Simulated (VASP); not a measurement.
**Ge3PdRu: single point with PBE**

Ge3PdRu:

```
Ge Ru Pd
1.0
     4.97296    0.00000    0.00000
     0.00000    4.97296    0.00000
     0.00000    0.00000    4.74669
Ge Ru Pd
3 1 1
Direct
  0.00000 0.00000 0.50000
  0.00000 0.50000 0.00000
  0.50000 0.00000 0.00000
  0.00000 0.00000 0.00000
  0.50000 0.50000 0.00000
```

The cell was generated, and may not be a known phase.

| Item | Value |
| --- | --- |
| Program | VASP 6.6.1 |
| Task | single point |
| Functional | PBE |
| Potentials or basis | VASP PAW PBE potentials, release 64 (Ge_d, Ru_pv, Pd) |
| Cutoff | 520 eV |
| k mesh | 8 × 8 × 8 |
| Occupations | gaussian, width 0.1 eV |
| Spin | no spin polarisation |
| Dipole correction | no |
| Further INCAR settings | ALGO = Normal; EDIFF = 1e-06; NBANDS = 41 |

```yaml
Pressure: 0.1 GPa
Band_gap_on_the_k_mesh: zero (bands 33 and 34 overlap by 0.39 eV)
```

Levels at points of the mesh, in eV from the Fermi level:
| k point | band 30 | band 31 | band 32 | band 33 | band 34 | band 35 | band 36 | band 37 |
| --- | --- | --- | --- | --- | --- | --- | --- | --- |
| (0.00, 0.00, 0.00) | -2.22 | -2.22 | -1.41 | -0.15 | 0.48 | 0.48 | 0.62 | 1.09 |
| (0.50, 0.00, 0.00) | -2.40 | -1.22 | -1.21 | 0.03 | 0.06 | 0.33 | 0.83 | 1.32 |
| (0.50, 0.50, 0.00) | -2.21 | -2.06 | -0.95 | -0.57 | -0.15 | -0.15 | 1.89 | 2.29 |
| (0.00, 0.00, 0.50) | -2.57 | -2.32 | -1.40 | -1.12 | -0.19 | 0.82 | 1.43 | 1.44 |
| (0.50, 0.00, 0.50) | -2.88 | -2.25 | -0.12 | 0.09 | 0.59 | 0.61 | 0.97 | 0.99 |
| (0.50, 0.50, 0.50) | -2.50 | -2.12 | -1.97 | -0.33 | 0.54 | 0.54 | 1.38 | 3.96 |

It took 6.5 min on 1 thread of Intel(R) Xeon(R) Platinum 8259CL CPU @ 2.50GHz (Skylake/Cascade Lake), with other jobs on the host, peak memory 0.46 GiB.
